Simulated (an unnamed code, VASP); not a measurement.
HPbNO4 in VASP and in the unnamed code

```xyz
7
Lattice="4.1425 0.1097 0.1659 1.8901 3.8387 0.1240 1.7371 1.2357 6.2865" Properties=species:S:1:pos:R:3 pbc="T T T"
H     6.0727    3.4918    4.1801
Pb    3.8877    4.6727    5.6934
N     2.1330    1.5089    1.9751
O     6.0343    3.5573    5.1475
O     2.2221    1.0411    0.8020
O     2.1526    0.7380    2.9388
O     2.0267    2.7348    2.1170
```

Change from the starting cell: volume scaled by 0.96.

Alike in both runs: task single point; functional PBE; k mesh 5 × 5 × 4; occupations fermi-dirac, width 0.05 eV; no spin polarisation.

|  | VASP | unnamed code |
| --- | --- | --- |
| version | VASP 6.6.1 | unnamed code |
| potentials or method | VASP PAW PBE potentials, release 64 (H, Pb_d, N, O), cutoff 520 eV | all-electron LAPW, scalar-relativistic |

|  | VASP | unnamed code | unnamed code less VASP |
| --- | --- | --- | --- |
| gap on the k mesh at the Fermi level (eV) | 2.87 | 2.91 | +0.033 |
| least direct gap on the mesh (eV) | 2.88 | 2.91 | +0.034 |
| pressure (GPa) | 4.9 | 4.1 | -0.83 |
| traceless stress, the component that is largest in VASP (GPa) | -3.55 | -2.49 | +1.062 |
| rms of the force components (eV/Å) | 0.620 | 0.427 | -0.1930 |

Atom by atom the forces differ by 0.196 eV/Å (rms over components). The unnamed code ran all-electron here, and VASP with PAW potentials.

Spin-orbit coupling is off throughout. Noted on VASP's run: the standard files for N, O and F lose accuracy on very short bonds.

How long it took:

- unnamed code: 60 s of wall time on 8 threads of an Intel Xeon Platinum 8488C (Sapphire Rapids), started by `dft run input.yaml --threads 8 --pin off --max-ram 24576MiB --backend cpu --events-out ev --progress --plain --runs-dir out`.

Each run was timed once on a shared host, so it is rough. A time includes anything else that the run computed. The unnamed code was a development build.
